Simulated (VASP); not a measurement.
# Tl (Pm-3m) in VASP: single point with LDA

Aim: the single point of Tl with LDA.

All numbers are computed with VASP 6.6.1; they aren't measurements. Logs are shortened: lines on timing, memory, paths and dates and some standing lists are left out, and cuts for length are marked.

**1. The cell of the first run**

It takes space group Pm-3m (No. 221, cubic). Conventional cell: a = 3.992 Å, b = 3.992 Å, c = 3.992 Å, α = 90.00°, β = 90.00°, γ = 90.00°. Within 5.2 Å of Tl (site symmetry m-3m) lie 6 Tl at 3.99 Å.

This isn't the form of Tl at room conditions, which is hcp.

**2. Single point, LDA**

The input, INCAR:

```
  PREC = Accurate
  ENCUT = 500
  EDIFF = 1E-6
  ISMEAR = 0
  SIGMA = 0.15
  LREAL = F
  LASPH = T
  NELM = 120
  ALGO = Normal
  ISIF = 2
  LWAVE = F
  LCHARG = F
  GGA = CA
  NBANDS = 12
  GGA_COMPAT = F
```

The input, KPOINTS:

```
regular mesh
0
Gamma
  6 6 6
```

The input, POSCAR:

```
Tl
1.0
    3.9917090000      0.0000000000      0.0000000000
    0.0000000000      3.9917090000      0.0000000000
    0.0000000000      0.0000000000      3.9917090000
Tl
1
Direct
    0.0000000000      0.0000000000      0.0000000000
```

Potentials or basis: VASP PAW LDA potentials, release 64 (Tl_d).

The run is started by

```sh
> cat potpaw_LDA.64/Tl_d/POTCAR > POTCAR
> mpirun -np 1 vasp_std > vasp.out
```

OUTCAR:

```text
PREC = Accurate
   ENCUT = 500
   EDIFF = 1E-6
   ISMEAR = 0
   LREAL = F
   LASPH = T
   NELM = 120
   ISIF = 2
   GGA = CA

 ion  position               nearest neighbor table
   1  0.000  0.000  0.000-

  LATTYP: Found a simple cubic cell.
 ALAT       =     3.9917090000

  Lattice vectors:

 A1 = (   3.9917090000,   0.0000000000,   0.0000000000)
 A2 = (   0.0000000000,   3.9917090000,   0.0000000000)
 A3 = (   0.0000000000,   0.0000000000,   3.9917090000)

Analysis of symmetry for initial positions (statically):
=====================================================================
 Subroutine PRICEL returns:
 Original cell was already a primitive cell.

 Routine SETGRP: Setting up the symmetry group for a
 simple cubic supercell.

 Subroutine GETGRP returns: Found 48 space group operations
 (whereof 48 operations were pure point group operations)
 out of a pool of 48 trial point group operations.

The static configuration has the point symmetry O_h .

Analysis of symmetry for dynamics (positions and initial velocities):
=====================================================================
 Subroutine PRICEL returns:
 Original cell was already a primitive cell.

 Routine SETGRP: Setting up the symmetry group for a
 simple cubic supercell.

 Subroutine GETGRP returns: Found 48 space group operations
 (whereof 48 operations were pure point group operations)
 out of a pool of 48 trial point group operations.

The dynamic configuration has the point symmetry O_h .

 Subroutine INISYM returns: Found 48 space group operations
 (whereof 48 operations are pure point group operations),
 and found     1 'primitive' translations

----------------------------------------------------------------------------------------

                                     Primitive cell

  volume of cell :      63.6029

  direct lattice vectors                    reciprocal lattice vectors
     3.991709000  0.000000000  0.000000000     0.250519264  0.000000000  0.000000000
     0.000000000  3.991709000  0.000000000     0.000000000  0.250519264  0.000000000
     0.000000000  0.000000000  3.991709000     0.000000000  0.000000000  0.250519264

  length of vectors
     3.991709000  3.991709000  3.991709000     0.250519264  0.250519264  0.250519264

  position of ions in fractional coordinates (direct lattice)
     0.000000000  0.000000000  0.000000000

  ion indices of the primitive-cell ions
   primitive index   ion index
                 1           1

----------------------------------------------------------------------------------------

 KPOINTS: regular mesh

Automatic generation of k-mesh.
 Grid dimensions read from file:
 generate k-points for:    6    6    6

 Generating k-lattice:

  Cartesian coordinates                     Fractional coordinates (reciprocal lattice)
     0.041753211  0.000000000  0.000000000     0.166666667  0.000000000  0.000000000
     0.000000000  0.041753211  0.000000000     0.000000000  0.166666667  0.000000000
     0.000000000  0.000000000  0.041753211     0.000000000  0.000000000  0.166666667

  Length of vectors
     0.041753211  0.041753211  0.041753211

  Shift w.r.t. Gamma in fractional coordinates (k-lattice)
     0.000000000  0.000000000  0.000000000

 Subroutine IBZKPT returns following result:
 ===========================================

 Found     20 irreducible k-points:

 Following reciprocal coordinates:
            Coordinates               Weight
  0.000000  0.000000  0.000000      1.000000
  0.166667  0.000000  0.000000      6.000000
  0.333333  0.000000  0.000000      6.000000
  0.500000  0.000000  0.000000      3.000000
  0.166667  0.166667  0.000000     12.000000
  0.333333  0.166667  0.000000     24.000000
[... 12 lines left out ...]
  0.500000  0.500000  0.333333      6.000000
  0.500000  0.500000  0.500000      1.000000
   k-points           NKPTS =     20   k-points in BZ     NKDIM =     20   number of bands    NBANDS=     12
   number of dos      NEDOS =    301   number of ions     NIONS =      1
   total plane-waves  NPLWV =  27000
   dimension x,y,z NGX =    30 NGY =   30 NGZ =   30
   dimension x,y,z NGXF=    60 NGYF=   60 NGZF=   60
   ions per type =               1
   NGX,Y,Z   is equivalent  to a cutoff of  12.49, 12.49, 12.49 a.u.
   NGXF,Y,Z  is equivalent  to a cutoff of  24.99, 24.99, 24.99 a.u.
 SYSTEM =  unknown system
   PREC   = accura    normal or accurate (medium, high low for compatibility)
   ISTART =      0    job   : 0-new  1-cont  2-samecut
   ICHARG =      2    charge: 1-file 2-atom 10-const
   ISPIN  =      1    spin polarized calculation?
   LNONCOLLINEAR =      F non collinear calculations
   LSORBIT =      F    spin-orbit coupling
   LASPH  =      T    aspherical Exc in radial PAW
   ENCUT  =  500.0 eV  36.75 Ry    6.06 a.u.   7.28  7.28  7.28*2*pi/ulx,y,z
   NELM   =    120;   NELMIN=  2; NELMDL= -5     # of ELM steps
   EDIFF  = 0.1E-05   stopping-criterion for ELM
   LREAL  =      F    real-space projection
   EDIFFG = 0.1E-04   stopping-criterion for IOM
   NSW    =      0    number of steps for IOM
   IBRION =     -1    ionic relax: 0-MD 1-quasi-New 2-CG
   NFREE  =      0    steps in history (QN), initial steepest desc. (CG)
   ISIF   =      2    stress and relaxation
   ISYM   =      2    0-nonsym 1-usesym 2-fastsym
   POTIM  = 0.5000    time-step for ionic-motion
   TEBEG  =    0.0;   TEEND  =   0.0 temperature during run
   PSTRESS=    0.0 pullay stress
   NELECT =      13.0000    total number of electrons
   NUPDOWN=      -1.0000    fix difference up-down
   EMIN   =  10.00;   EMAX   =-10.00  energy-range for DOS
   EFERMI =   0.00;   METHOD = LEGACY
   ISMEAR =     0;   SIGMA  =   0.15  broadening in eV -4-tet -1-fermi 0-gaus
   EFERMI_NEDOS =   21; number of points for ismear=-14 and -15
   IALGO  =     38    algorithm
   IMIX   =      4    mixing-type and parameters
     AMIX     =   0.40;   BMIX     =  1.00
     AMIX_MAG =   1.60;   BMIX_MAG =  1.00
  volume/ion in A,a.u.               =      63.60       429.21
  Fermi-wavevector in a.u.,A,eV,Ry     =   0.964341  1.822339 12.652773  0.929953
  Thomas-Fermi vector in A             =   2.093963
   LORBIT       =      0    0 simple, 1 ext, 2 COOP (PROOUT), +10 PAW based schemes
   GGA     = CA    functional components
   LHFCALC =     F    Hartree Fock is set to
   AEXX    =    0.0000 exact exchange contribution
   IVDW    =     0    specifies the selected vdW correction
   LEPSILON=     F    determine dielectric tensor
   LRPA    =     F    only Hartree local field effects (RPA)
 non-spin polarized calculation
 Gauss-broadening in eV      SIGMA  =   0.15
  energy-cutoff  :      500.00
  volume of cell :       63.60
 maximum number of plane-waves:      1640
 NGX is ok and might be reduce to    30

 number of electron      13.0000009 magnetization

 Free energy of the ion-electron system (eV)
  ---------------------------------------------------
  ext. energy  EPLUGINS =         0.00000000
  ---------------------------------------------------
  free energy    TOTEN  =        -1.88746060 eV

  energy without entropy =       -1.87207286  energy(sigma->0) =       -1.87976673

 E-fermi :   0.9715     XC(G=0):  -7.0485

 val. band max:        0.8750664481   @ k =   0.5000   0.5000   0.0000
 cond. band min:       1.0005999633   @ k =   0.3333   0.1667   0.1667
 fundamental gap:      0.1255335152
 Fermi energy:         0.9714500575

 k-point     1 :       0.0000    0.0000    0.0000
  band No.  band energies     occupation
      1     -10.9145      2.00000
      2     -10.9145      2.00000
      3     -10.7479      2.00000
      4     -10.7479      2.00000
      5     -10.7479      2.00000
      6      -6.3040      2.00000
      7       4.6902      0.00000
      8       4.6902      0.00000
      9       4.6902      0.00000
     10       5.8760      0.00000
     11       8.2491      0.00000
     12       8.2491      0.00000

 k-point     2 :       0.1667    0.0000    0.0000
  band No.  band energies     occupation
      1     -10.9127      2.00000
      2     -10.8811      2.00000
      3     -10.7588      2.00000
      4     -10.7588      2.00000
      5     -10.7471      2.00000
      6      -6.1144      2.00000
      7       2.6630      0.00000
      8       4.9047      0.00000
      9       4.9047      0.00000
     10       6.7352      0.00000
     11       8.4594      0.00000
     12      10.1345      0.00000

 k-point     3 :       0.3333    0.0000    0.0000
  band No.  band energies     occupation
      1     -10.9089      2.00000
      2     -10.8149      2.00000
      3     -10.7803      2.00000
      4     -10.7803      2.00000
      5     -10.7453      2.00000
      6      -5.6397      2.00000
      7       0.5520      1.99992
      8       5.4146      0.00000
      9       5.4146      0.00000
     10       7.5458      0.00000
     11       9.0938      0.00000
     12      10.6721      0.00000
[... 226 lines left out ...]
 k-point    19 :       0.5000    0.5000    0.3333
  band No.  band energies     occupation
      1     -10.8425      2.00000
      2     -10.8271      2.00000
      3     -10.8271      2.00000
      4     -10.7287      2.00000
      5     -10.6909      2.00000
      6      -3.8163      2.00000
      7       1.6289      0.00000
      8       1.6289      0.00000
      9       2.8761      0.00000
     10       5.5839      0.00000
     11       7.3320      0.00000
     12       7.3320      0.00000

 k-point    20 :       0.5000    0.5000    0.5000
  band No.  band energies     occupation
      1     -10.8406      2.00000
      2     -10.8406      2.00000
      3     -10.8406      2.00000
      4     -10.6902      2.00000
      5     -10.6902      2.00000
      6      -3.5398      2.00000
      7       1.9791      0.00000
      8       1.9791      0.00000
      9       1.9791      0.00000
     10       6.5018      0.00000
     11       6.5018      0.00000
     12       6.5018      0.00000

------------------------ aborting loop because EDIFF is reached ----------------------------------------

  FORCE on cell =-STRESS in cart. coord.  units (eV):
  Direction    XX          YY          ZZ          XY          YZ          ZX
  --------------------------------------------------------------------------------------
  -------------------------------------------------------------------------------------
  Total       -1.5227048     -1.5227048     -1.5227048     -0.0000000      0.0000000     -0.0000000
  in kB      -38.3574449    -38.3574449    -38.3574449     -0.0000000      0.0000000     -0.0000000
  external PRESSURE =     -38.3574449 kB  Pullay stress =       0.0000000 kB

 VOLUME and BASIS-vectors are now :
 -----------------------------------------------------------------------------
  energy-cutoff  :      500.00
  volume of cell :       63.60
      direct lattice vectors                 reciprocal lattice vectors
     3.991709000  0.000000000  0.000000000     0.250519264  0.000000000  0.000000000
     0.000000000  3.991709000  0.000000000     0.000000000  0.250519264  0.000000000
     0.000000000  0.000000000  3.991709000     0.000000000  0.000000000  0.250519264

 POSITION                                       TOTAL-FORCE (eV/Angst)
 -----------------------------------------------------------------------------------
      0.00000      0.00000      0.00000         0.000000      0.000000      0.000000
 -----------------------------------------------------------------------------------
    total drift:                                0.000000      0.000000     -0.000000

  FREE ENERGIE OF THE ION-ELECTRON SYSTEM (eV)
  ---------------------------------------------------
  free  energy   TOTEN  =        -1.8874605963 eV

  energy  without entropy=       -1.8720728635  energy(sigma->0) =       -1.87976673
```

It took 6.6 s on 1 thread of Intel Xeon 8481C, shared host; peak memory 0.15 GiB.

Results:

- Free energy: -1.8875 eV
- Pressure: -3.8 GPa
- Band gap on the k mesh: zero (an odd number of electrons rules out a gap without spin polarisation)

Caveat: the cell stands under tension; spin-orbit coupling is left out, which moves the levels of the heavy elements.

The gap in the log of VASP goes by the Fermi energy; the results here count the filled bands.